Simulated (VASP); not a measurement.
# Ir (Fm-3m) in VASP: notebook

Runs on Ir. Level: PBEsol. Tasks: relaxation of cell and atoms.

Program: VASP 6.6.1. These are calculated values, not measurements. Logs are shortened: lines on timing, memory, paths and dates and some standing lists are left out, and cuts for length are marked.

**1. The cell of the first run**

Symmetry: Fm-3m, No. 225, cubic system. The conventional cell has a = 3.831 Å, b = 3.831 Å, c = 3.831 Å, α = 90.00°, β = 90.00°, γ = 90.00°. Within 3.6 Å of Ir (site symmetry m-3m) lie 12 Ir at 2.71 Å.

**2. Relaxation of cell and atoms, PBEsol, target pressure 5 GPa, at which the enthalpy is minimised**

Contents of INCAR:

```
  PREC = Accurate
  ENCUT = 600
  EDIFF = 1E-7
  ISMEAR = -1
  SIGMA = 0.05
  LREAL = False
  LASPH = True
  NELM = 80
  ALGO = Normal
  ISIF = 3
  LWAVE = False
  LCHARG = False
  GGA = PS
  IBRION = 2
  NSW = 80
  EDIFFG = -0.02
  PSTRESS = 50.0
```

Contents of KPOINTS:

```
regular mesh
0
Gamma
  12 12 12
```

Contents of POSCAR:

```
Ir
1.0
    0.0000000000      1.9156000000      1.9156000000
    1.9156000000      0.0000000000      1.9156000000
    1.9156000000      1.9156000000      0.0000000000
Ir
1
Direct
    0.0000000000      0.0000000000      0.0000000000
```

Potentials or basis: VASP PAW PBE potentials, release 64 (Ir).

Command:

```sh
cat potpaw_PBE.64/Ir/POTCAR > POTCAR
mpirun -np 1 vasp_std > vasp.out
```

OUTCAR:

```text
PREC = Accurate
   ENCUT = 600
   EDIFF = 1E-7
   ISMEAR = -1
   LREAL = False
   LASPH = True
   NELM = 80
   ISIF = 3
   GGA = PS
   IBRION = 2
   NSW = 80
   EDIFFG = -0.02
   PSTRESS = 50.0

 ion  position               nearest neighbor table
   1  0.000  0.000  0.000-

  LATTYP: Found a face centered cubic cell.
 ALAT       =     3.8312000000

  Lattice vectors:

 A1 = (   0.0000000000,   1.9156000000,   1.9156000000)
 A2 = (   1.9156000000,   0.0000000000,   1.9156000000)
 A3 = (   1.9156000000,   1.9156000000,   0.0000000000)

Analysis of symmetry for initial positions (statically):
=====================================================================
 Subroutine PRICEL returns:
 Original cell was already a primitive cell.

 Routine SETGRP: Setting up the symmetry group for a
 face centered cubic supercell.

 Subroutine GETGRP returns: Found 48 space group operations
 (whereof 48 operations were pure point group operations)
 out of a pool of 48 trial point group operations.

The static configuration has the point symmetry O_h .

Analysis of symmetry for dynamics (positions and initial velocities):
=====================================================================
 Subroutine PRICEL returns:
 Original cell was already a primitive cell.

 Routine SETGRP: Setting up the symmetry group for a
 face centered cubic supercell.

 Subroutine GETGRP returns: Found 48 space group operations
 (whereof 48 operations were pure point group operations)
 out of a pool of 48 trial point group operations.

The dynamic configuration has the point symmetry O_h .

 Subroutine INISYM returns: Found 48 space group operations
 (whereof 48 operations are pure point group operations),
 and found     1 'primitive' translations

----------------------------------------------------------------------------------------

                                     Primitive cell

  volume of cell :      14.0587

  direct lattice vectors                    reciprocal lattice vectors
     0.000000000  1.915600000  1.915600000    -0.261014826  0.261014826  0.261014826
     1.915600000  0.000000000  1.915600000     0.261014826 -0.261014826  0.261014826
     1.915600000  1.915600000  0.000000000     0.261014826  0.261014826 -0.261014826

  length of vectors
     2.709067500  2.709067500  2.709067500     0.452090940  0.452090940  0.452090940

  position of ions in fractional coordinates (direct lattice)
     0.000000000  0.000000000  0.000000000

  ion indices of the primitive-cell ions
   primitive index   ion index
                 1           1

----------------------------------------------------------------------------------------

 KPOINTS: regular mesh

Automatic generation of k-mesh.
 Grid dimensions read from file:
 generate k-points for:   12   12   12

 Generating k-lattice:

  Cartesian coordinates                     Fractional coordinates (reciprocal lattice)
    -0.021751235  0.021751235  0.021751235     0.083333333  0.000000000  0.000000000
     0.021751235 -0.021751235  0.021751235     0.000000000  0.083333333  0.000000000
     0.021751235  0.021751235 -0.021751235     0.000000000  0.000000000  0.083333333

  Length of vectors
     0.037674245  0.037674245  0.037674245

  Shift w.r.t. Gamma in fractional coordinates (k-lattice)
     0.000000000  0.000000000  0.000000000

 Subroutine IBZKPT returns following result:
 ===========================================

 Found     72 irreducible k-points:

 Following reciprocal coordinates:
            Coordinates               Weight
  0.000000  0.000000  0.000000      1.000000
  0.083333  0.000000  0.000000      8.000000
  0.166667  0.000000  0.000000      8.000000
  0.250000  0.000000  0.000000      8.000000
  0.333333  0.000000  0.000000      8.000000
  0.416667  0.000000  0.000000      8.000000
[... 16 lines left out ...]
  0.500000  0.166667  0.000000     24.000000
 -0.416667  0.166667  0.000000     24.000000
 [... further k-points ...]
   k-points           NKPTS =     72   k-points in BZ     NKDIM =     72   number of bands    NBANDS=      8
   number of dos      NEDOS =    301   number of ions     NIONS =      1
   total plane-waves  NPLWV =  13824
   dimension x,y,z NGX =    24 NGY =   24 NGZ =   24
   dimension x,y,z NGXF=    48 NGYF=   48 NGZF=   48
   ions per type =               1
   NGX,Y,Z   is equivalent  to a cutoff of  14.73, 14.73, 14.73 a.u.
   NGXF,Y,Z  is equivalent  to a cutoff of  29.46, 29.46, 29.46 a.u.
 SYSTEM =  unknown system
   PREC   = accura    normal or accurate (medium, high low for compatibility)
   ISTART =      0    job   : 0-new  1-cont  2-samecut
   ICHARG =      2    charge: 1-file 2-atom 10-const
   ISPIN  =      1    spin polarized calculation?
   LNONCOLLINEAR =      F non collinear calculations
   LSORBIT =      F    spin-orbit coupling
   LASPH  =      T    aspherical Exc in radial PAW
   ENCUT  =  600.0 eV  44.10 Ry    6.64 a.u.   5.41  5.41  5.41*2*pi/ulx,y,z
   NELM   =     80;   NELMIN=  2; NELMDL= -5     # of ELM steps
   EDIFF  = 0.1E-06   stopping-criterion for ELM
   LREAL  =      F    real-space projection
   EDIFFG = -.2E-01   stopping-criterion for IOM
   NSW    =     80    number of steps for IOM
   IBRION =      2    ionic relax: 0-MD 1-quasi-New 2-CG
   NFREE  =      1    steps in history (QN), initial steepest desc. (CG)
   ISIF   =      3    stress and relaxation
   ISYM   =      2    0-nonsym 1-usesym 2-fastsym
   POTIM  = 0.5000    time-step for ionic-motion
   TEBEG  =    0.0;   TEEND  =   0.0 temperature during run
   PSTRESS=   50.0 pullay stress
   NELECT =       9.0000    total number of electrons
   NUPDOWN=      -1.0000    fix difference up-down
   EMIN   =  10.00;   EMAX   =-10.00  energy-range for DOS
   EFERMI =   0.00;   METHOD = LEGACY
   ISMEAR =    -1;   SIGMA  =   0.05  broadening in eV -4-tet -1-fermi 0-gaus
   EFERMI_NEDOS =   21; number of points for ismear=-14 and -15
   IALGO  =     38    algorithm
   IMIX   =      4    mixing-type and parameters
     AMIX     =   0.40;   BMIX     =  1.00
     AMIX_MAG =   1.60;   BMIX_MAG =  1.00
  volume/ion in A,a.u.               =      14.06        94.87
  Fermi-wavevector in a.u.,A,eV,Ry     =   1.410937  2.666284 27.085691  1.990742
  Thomas-Fermi vector in A             =   2.532839
   LORBIT       =      0    0 simple, 1 ext, 2 COOP (PROOUT), +10 PAW based schemes
   GGA     = PS    functional components
   LHFCALC =     F    Hartree Fock is set to
   AEXX    =    0.0000 exact exchange contribution
   IVDW    =     0    specifies the selected vdW correction
   LEPSILON=     F    determine dielectric tensor
   LRPA    =     F    only Hartree local field effects (RPA)
 conjugate gradient relaxation of ions
 non-spin polarized calculation
  energy-cutoff  :      600.00
  volume of cell :       14.06
 maximum number of plane-waves:       495
 NGX is ok and might be reduce to    24

--------------------------------------- Ionic step        1  -------------------------------------------

 number of electron       9.0000000 magnetization

 Free energy of the ion-electron system (eV)
  ---------------------------------------------------
  ext. energy  EPLUGINS =         0.00000000
  ---------------------------------------------------
  free energy    TOTEN  =        -9.84082155 eV

  energy without entropy =       -9.83606370  energy(sigma->0) =       -9.83844262

------------------------ aborting loop because EDIFF is reached ----------------------------------------

  FORCE on cell =-STRESS in cart. coord.  units (eV):
  Direction    XX          YY          ZZ          XY          YZ          ZX
  --------------------------------------------------------------------------------------
  -------------------------------------------------------------------------------------
  Total        0.0335072      0.0335072      0.0335072     -0.0000000      0.0000000     -0.0000000
  in kB        3.8186033      3.8186033      3.8186033     -0.0000000      0.0000000     -0.0000000
  external PRESSURE =     -46.1813967 kB  Pullay stress =      50.0000000 kB
[... 59 lines left out ...]
  enthalpy is  TOTEN    =        -9.3612742891 eV   P V=        0.4135053464

--------------------------------------- Ionic step        3  -------------------------------------------

 number of electron       9.0000000 magnetization

 Free energy of the ion-electron system (eV)
  ---------------------------------------------------
  ext. energy  EPLUGINS =         0.00000000
  ---------------------------------------------------
  free energy    TOTEN  =        -9.83827365 eV

  energy without entropy =       -9.83360920  energy(sigma->0) =       -9.83594143

 E-fermi :  10.5895     XC(G=0): -14.2050

 val. band max:       10.5645647773   @ k =   0.3333   0.0833   0.0000
 cond. band min:      10.5898501612   @ k =  -0.2500   0.0833   0.0000
 fundamental gap:      0.0252853839
 Fermi energy:        10.5894688218

 k-point     1 :       0.0000    0.0000    0.0000
  band No.  band energies     occupation
      1      -0.8282      2.00000
      2       6.5418      2.00000
      3       6.5418      2.00000
      4       6.5418      2.00000
      5       9.3302      2.00000
      6       9.3302      2.00000
      7      24.8394      0.00000
      8      30.5135      0.00000
[... 243 lines left out ...]
 k-point    24 :      -0.4167    0.1667    0.0000
  band No.  band energies     occupation
      1       3.1874      2.00000
      2       5.6494      2.00000
      3       7.2872      2.00000
      4       7.4564      2.00000
      5      11.0209      0.00036
      6      14.3801      0.00000
      7      17.9174      0.00000
      8      25.9216      0.00000

 [... further k-points ...]

------------------------ aborting loop because EDIFF is reached ----------------------------------------

  FORCE on cell =-STRESS in cart. coord.  units (eV):
  Direction    XX          YY          ZZ          XY          YZ          ZX
  --------------------------------------------------------------------------------------
  -------------------------------------------------------------------------------------
  Total        0.4255207      0.4255207      0.4255207     -0.0000000     -0.0000000     -0.0000000
  in kB       49.0402466     49.0402466     49.0402466     -0.0000000     -0.0000000     -0.0000000
  external PRESSURE =      -0.9597534 kB  Pullay stress =      50.0000000 kB
[... 16 lines left out ...]
  FREE ENERGIE OF THE ION-ELECTRON SYSTEM (eV)
  ---------------------------------------------------
  free  energy   TOTEN  =        -9.8382736515 eV

  energy  without entropy=       -9.8336092015  energy(sigma->0) =       -9.83594143

  enthalpy is  TOTEN    =        -9.4044251795 eV   P V=        0.4338484719

 reached required accuracy - stopping structural energy minimisation
```

It took 14 s on 1 thread of Intel Xeon 6975P-C (Granite Rapids), shared host; peak memory 0.16 GiB.

Results:

```
Free energy                                                : -9.8383 eV
Relaxed volume                                             : 13.90 Å³/atom
Relaxed cell                                               : a = 2.699 Å, b = 2.699 Å, c = 2.699 Å, α = 60.00°, β = 60.00°, γ = 60.00°
Space group after relaxing (to 0.1 Å)                      : Fm-3m (No. 225)
Energy change on relaxing (the run minimises the enthalpy) : +2.5 meV/atom
Ionic steps                                                : 3
Pressure after relaxing                                    : 4.9 GPa
Band gap on the k mesh                                     : zero (an odd number of electrons rules out a gap without spin polarisation)
```

Step by step:
| step | energy change (eV) | largest force (eV/Å) | pressure (GPa) | volume (Å³) |
| --- | --- | --- | --- | --- |
| 1 | 0.0000 | 0.0000 | 0.38 | 14.06 |
| 2 | 0.0660 | 0.0000 | 27.38 | 13.25 |
| 3 | 0.0025 | 0.0000 | 4.90 | 13.90 |

Final structure:
```
Ir
1.0
     0.00000    1.90846    1.90846
     1.90846    0.00000    1.90846
     1.90846    1.90846    0.00000
Ir
1
Cartesian
  0.0000 0.0000 0.0000
```

Levels at points of the mesh, in eV from the Fermi level:
```csv
k point,band 2,band 3,band 4,band 5,band 6,band 7
"(0.00, 0.00, 0.00)",-4.05,-4.05,-4.05,-1.26,-1.26,14.25
"(0.50, 0.00, 0.00)",-4.15,-4.15,-0.90,0.89,0.89,7.37
"(0.50, 0.50, 0.00)",-7.60,0.87,1.49,1.49,1.61,10.67
```

Caveat: the cell is relaxed towards a set pressure, so the run minimises the enthalpy, not the energy; the PAW data sets were made with another functional, which shifts forces and pressure a little; spin-orbit coupling is left out, which moves the levels of the heavy elements.

**3. Relaxation of cell and atoms, PBEsol, target pressure 10 GPa, at which the enthalpy is minimised**

Contents of INCAR:

```
  PREC = Accurate
  ENCUT = 600
  EDIFF = 1E-6
  ISMEAR = -1
  SIGMA = 0.05
  LREAL = False
  LASPH = True
  NELM = 60
  ALGO = Normal
  ISIF = 3
  LWAVE = False
  LCHARG = False
  GGA = PS
  IBRION = 2
  NSW = 80
  EDIFFG = -0.02
  PSTRESS = 100.0
```

KPOINTS is that of step 2.

POSCAR is that of step 2.

Potentials or basis: VASP PAW PBE potentials, release 64 (Ir).

Command:

```sh
cat potpaw_PBE.64/Ir/POTCAR > POTCAR
mpirun -np 1 vasp_std > vasp.out
```

OUTCAR:

```text
PREC = Accurate
   ENCUT = 600
   EDIFF = 1E-6
   ISMEAR = -1
   LREAL = False
   LASPH = True
   NELM = 60
   ISIF = 3
   GGA = PS
   IBRION = 2
   NSW = 80
   EDIFFG = -0.02
   PSTRESS = 100.0

 ion  position               nearest neighbor table
   1  0.000  0.000  0.000-

  LATTYP: Found a face centered cubic cell.
 ALAT       =     3.8312000000

  Lattice vectors:

 A1 = (   0.0000000000,   1.9156000000,   1.9156000000)
 A2 = (   1.9156000000,   0.0000000000,   1.9156000000)
 A3 = (   1.9156000000,   1.9156000000,   0.0000000000)

Analysis of symmetry for initial positions (statically):
=====================================================================
 Subroutine PRICEL returns:
 Original cell was already a primitive cell.

 Routine SETGRP: Setting up the symmetry group for a
 face centered cubic supercell.

 Subroutine GETGRP returns: Found 48 space group operations
 (whereof 48 operations were pure point group operations)
 out of a pool of 48 trial point group operations.

The static configuration has the point symmetry O_h .

Analysis of symmetry for dynamics (positions and initial velocities):
=====================================================================
 Subroutine PRICEL returns:
 Original cell was already a primitive cell.

 Routine SETGRP: Setting up the symmetry group for a
 face centered cubic supercell.

 Subroutine GETGRP returns: Found 48 space group operations
 (whereof 48 operations were pure point group operations)
 out of a pool of 48 trial point group operations.

The dynamic configuration has the point symmetry O_h .

 Subroutine INISYM returns: Found 48 space group operations
 (whereof 48 operations are pure point group operations),
 and found     1 'primitive' translations
[... 119 lines left out ...]
   LHFCALC =     F    Hartree Fock is set to
   AEXX    =    0.0000 exact exchange contribution
   IVDW    =     0    specifies the selected vdW correction
   LEPSILON=     F    determine dielectric tensor
   LRPA    =     F    only Hartree local field effects (RPA)
 conjugate gradient relaxation of ions
 non-spin polarized calculation
  energy-cutoff  :      600.00
  volume of cell :       14.06
 maximum number of plane-waves:       495
 NGX is ok and might be reduce to    24

--------------------------------------- Ionic step        1  -------------------------------------------

 number of electron       9.0000000 magnetization

 Free energy of the ion-electron system (eV)
  ---------------------------------------------------
  ext. energy  EPLUGINS =         0.00000000
  ---------------------------------------------------
  free energy    TOTEN  =        -9.84082155 eV

  energy without entropy =       -9.83606370  energy(sigma->0) =       -9.83844262

------------------------ aborting loop because EDIFF is reached ----------------------------------------

  FORCE on cell =-STRESS in cart. coord.  units (eV):
  Direction    XX          YY          ZZ          XY          YZ          ZX
  --------------------------------------------------------------------------------------
  -------------------------------------------------------------------------------------
  Total        0.0334537      0.0334537      0.0334537      0.0000000      0.0000000      0.0000000
  in kB        3.8124982      3.8124982      3.8124982      0.0000000      0.0000000      0.0000000
  external PRESSURE =     -96.1875018 kB  Pullay stress =     100.0000000 kB
[... 98 lines left out ...]
--------------------------------------- Ionic step        4  -------------------------------------------

 number of electron       9.0000000 magnetization

 Free energy of the ion-electron system (eV)
  ---------------------------------------------------
  ext. energy  EPLUGINS =         0.00000000
  ---------------------------------------------------
  free energy    TOTEN  =        -9.83078631 eV

  energy without entropy =       -9.82621932  energy(sigma->0) =       -9.82850282

 E-fermi :  10.8019     XC(G=0): -14.2744

 val. band max:       10.7763397490   @ k =   0.3333   0.0833   0.0000
 cond. band min:      10.8020186066   @ k =  -0.2500   0.0833   0.0000
 fundamental gap:      0.0256788576
 Fermi energy:        10.8018807834

 k-point     1 :       0.0000    0.0000    0.0000
  band No.  band energies     occupation
      1      -0.7481      2.00000
      2       6.6788      2.00000
      3       6.6788      2.00000
      4       6.6788      2.00000
      5       9.5196      2.00000
      6       9.5196      2.00000
      7      25.0230      0.00000
      8      30.7685      0.00000
[... 243 lines left out ...]
 k-point    24 :      -0.4167    0.1667    0.0000
  band No.  band energies     occupation
      1       3.2818      2.00000
      2       5.7670      2.00000
      3       7.4349      2.00000
      4       7.6141      2.00000
      5      11.2416      0.00030
      6      14.6395      0.00000
      7      18.2362      0.00000
      8      26.1797      0.00000

 [... further k-points ...]

------------------------ aborting loop because EDIFF is reached ----------------------------------------

  FORCE on cell =-STRESS in cart. coord.  units (eV):
  Direction    XX          YY          ZZ          XY          YZ          ZX
  --------------------------------------------------------------------------------------
  -------------------------------------------------------------------------------------
  Total        0.8511620      0.8511620      0.8511620      0.0000000     -0.0000000     -0.0000000
  in kB       99.2548542     99.2548542     99.2548542      0.0000000     -0.0000000     -0.0000000
  external PRESSURE =      -0.7451458 kB  Pullay stress =     100.0000000 kB
[... 20 lines left out ...]
  energy  without entropy=       -9.8262193231  energy(sigma->0) =       -9.82850282

  enthalpy is  TOTEN    =        -8.9732343229 eV   P V=        0.8575519900

 reached required accuracy - stopping structural energy minimisation
```

CONTCAR:

```text
Ir
   1.00000000000000
     0.0000000000000000    1.9009922599357854    1.9009922599357854
     1.9009922599357854    0.0000000000000000    1.9009922599357854
     1.9009922599357854    1.9009922599357854    0.0000000000000000
  Ir
     1
Direct
     0.0000000000000000    0.0000000000000000    1.0000000000000000

  0.00000000E+00  0.00000000E+00  0.00000000E+00
```

Wall time 17 s (1 thread of Intel Xeon 6975P-C (Granite Rapids), shared host); peak memory 0.16 GiB.

What came out:

```yaml
Free_energy: -9.8308 eV
Relaxed_volume: 13.74 Å³/atom
Relaxed_cell: a = 2.688 Å, b = 2.688 Å, c = 2.688 Å, α = 60.00°, β = 60.00°, γ = 60.00°
Space_group_after_relaxing_to_0.1_Å: Fm-3m (No. 225)
Energy_change_on_relaxing_the_run_minimises_the_enthalpy: +10.0 meV/atom
Ionic_steps: 4
Pressure_after_relaxing: 9.9 GPa
Band_gap_on_the_k_mesh: zero (an odd number of electrons rules out a gap without spin polarisation)
```

Step by step:
| step | energy change (eV) | largest force (eV/Å) | pressure (GPa) | volume (Å³) |
| --- | --- | --- | --- | --- |
| 1 | 0.0000 | 0.0000 | 0.38 | 14.06 |
| 2 | 0.3080 | 0.0000 | 67.38 | 12.41 |
| 3 | 0.0093 | 0.0000 | 9.53 | 13.75 |
| 4 | 0.0100 | 0.0000 | 9.93 | 13.74 |

Final structure:
```
CELL_PARAMETERS angstrom
0.00000 1.90099 1.90099
1.90099 0.00000 1.90099
1.90099 1.90099 0.00000
ATOMIC_POSITIONS crystal
Ir 0.00000 0.00000 0.00000
```

Caveat: the cell is relaxed towards a set pressure, so the run minimises the enthalpy, not the energy; the PAW data sets were made with another functional, which shifts forces and pressure a little; spin-orbit coupling is left out, which moves the levels of the heavy elements.

The gap in the log of VASP goes by the Fermi energy; the results here count the filled bands.